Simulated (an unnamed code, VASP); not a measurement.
**CsGa2 in VASP and in the unnamed code**

```
Cs Ga
1.0
     0.00000    4.47298    4.47298
     4.47298    0.00000    4.47298
     4.47298    4.47298    0.00000
Cs Ga
2 4
Direct
  0.00000 0.00000 0.00000
  0.25000 0.25000 0.25000
  0.62500 0.62500 0.62500
  0.12500 0.62500 0.62500
  0.62500 0.62500 0.12500
  0.62500 0.12500 0.62500
```

Alike in both runs: functional PBE; k mesh 8 × 8 × 8; occupations gaussian, width 0.1 eV; no spin polarisation.

The unnamed code relaxed the structure, and its values are those at the end. VASP's run is a single point on that final structure, the one shown.

|  | VASP | unnamed code |
| --- | --- | --- |
| version | VASP 6.6.1 | unnamed code |
| potentials or method | VASP PAW PBE potentials, release 64 (Cs_sv, Ga_d) | scalar-relativistic, plane waves, PAW |
| plane-wave cutoff (eV) | 520 | 420 |
| valence electrons in the cell | 70 | 70 |

|  | VASP | unnamed code | unnamed code less VASP |
| --- | --- | --- | --- |
| gap on the k mesh at the Fermi level (eV) | none | none | - |
| pressure (GPa) | 0.1 | 0.0 | -0.08 |

A gap of «none» marks a metal or a gap that the smearing closes.

Neither program's run includes spin-orbit coupling.

How long it took:

- unnamed code: 49 s of wall time on 1 thread of an Intel Xeon Platinum 8259CL (Skylake/Cascade Lake), started by `dft run input.yaml --threads 1 --pin off --max-ram 2560MiB --backend cpu --events-out ev --progress --plain --runs-dir out`.

Each run was timed once on a shared host, so it is rough. The unnamed code's time covers its whole relaxation, of 2 steps. The unnamed code was a development build. These times show the scale of the cost.
